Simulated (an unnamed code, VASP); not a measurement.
One calculation of Mg2Te3O, two programs

INCAR

```
SYSTEM = Mg2Te3O
PREC = Accurate ; ENCUT = 600
EDIFF = 1E-6 ; ISMEAR = 0
SIGMA = 0.1 ; LREAL = .FALSE.
LASPH = .TRUE. ; NELM = 80
ALGO = Normal ; ISIF = 3
LWAVE = .FALSE. ; LCHARG = .FALSE.
GGA = PE ; IBRION = 2
NSW = 90 ; EDIFFG = -0.04
```

The input KPOINTS:

```
Automatic mesh
0
G
  4 4 4
  0 0 0
```

Contents of POSCAR:

```
Mg2Te3O
1.0
    3.1170797900     -4.9812163800      0.0000000000
    3.1170797900      4.9812163800      0.0000000000
    0.0000000000      0.0000000000      5.0698017600
Mg Te O
2 3 1
Direct
    0.7549355600      0.7549355600      0.5000000000
    0.2450644400      0.2450644400      0.5000000000
    0.7634017000      0.2365983000      0.5000000000
    0.2365983000      0.7634017000      0.5000000000
    0.0000000000      0.0000000000      0.0000000000
    0.0000000000      0.0000000000      0.5000000000
```

Input for the unnamed code:

```yaml
crystal:
  lattice:
    - [3.11707979, -4.98121638, 0.0]
    - [3.11707979, 4.98121638, 0.0]
    - [0.0, 0.0, 5.06980176]
  atoms:
    - { symbol: Mg, position: [0.75493556, 0.75493556, 0.5] }
    - { symbol: Mg, position: [0.24506444, 0.24506444, 0.5] }
    - { symbol: Te, position: [0.7634017, 0.2365983, 0.5] }
    - { symbol: Te, position: [0.2365983, 0.7634017, 0.5] }
    - { symbol: Te, position: [0.0, 0.0, 0.0] }
    - { symbol: O, position: [0.0, 0.0, 0.5] }
basis:
  ecutwfc: 420
kpoints:
  mp_grid: { grid: [4, 4, 4] }
hamiltonian:
  xc: pbe
scf:
  occupations: { method: gaussian, width: 0.1 }
  lower_state_search: "off"
output:
  forces: true
  stress: true
  eigenvalues: true
relax:
  adjacent_minimum: "off"
  f_tol: 0.04
  max_steps: 70
  cell: { stress_tol: 0.4 }
```

Alike in both runs: task relaxation of cell and atoms; functional PBE; k mesh 4 × 4 × 4; occupations gaussian, width 0.1 eV; no spin polarisation.

|  | VASP | unnamed code |
| --- | --- | --- |
| version | VASP 6.6.1 | unnamed code |
| potentials or method | VASP PAW PBE potentials, release 64 (Mg, Te, O), cutoff 600 eV | scalar-relativistic, plane waves, PAW |
| valence electrons in the cell | 28 | 74 |

|  | VASP | unnamed code | unnamed code less VASP |
| --- | --- | --- | --- |
| gap on the k mesh at the Fermi level, each at its own relaxed structure (eV) | none | none | - |
| relaxed volume (Å³/atom) | 30.18 | 30.52 | +0.335 |
| relaxed length of the cell vector where the two differ most in proportion (Å) | 4.843 | 4.884 | +0.0414 |

A gap of «none» marks a metal or a gap that the smearing closes. VASP's potentials hold 28 valence electrons a cell and the unnamed code's 74, so a difference there can come from the potentials and not from the codes.

Spin-orbit coupling is off throughout. Noted on VASP's run: the volume moved by over 15 %.

How long it took:

- unnamed code: 211 s of wall time on 1 thread of an AMD EPYC (Zen 3), started by `dft run input.yaml --threads 1 --pin off --max-ram 2560MiB --backend cpu --events-out ev --progress --plain --runs-dir out`.

Each run was timed once on a shared host, so it is rough. The unnamed code's time covers its whole relaxation, of 11 steps. The unnamed code was a development build.
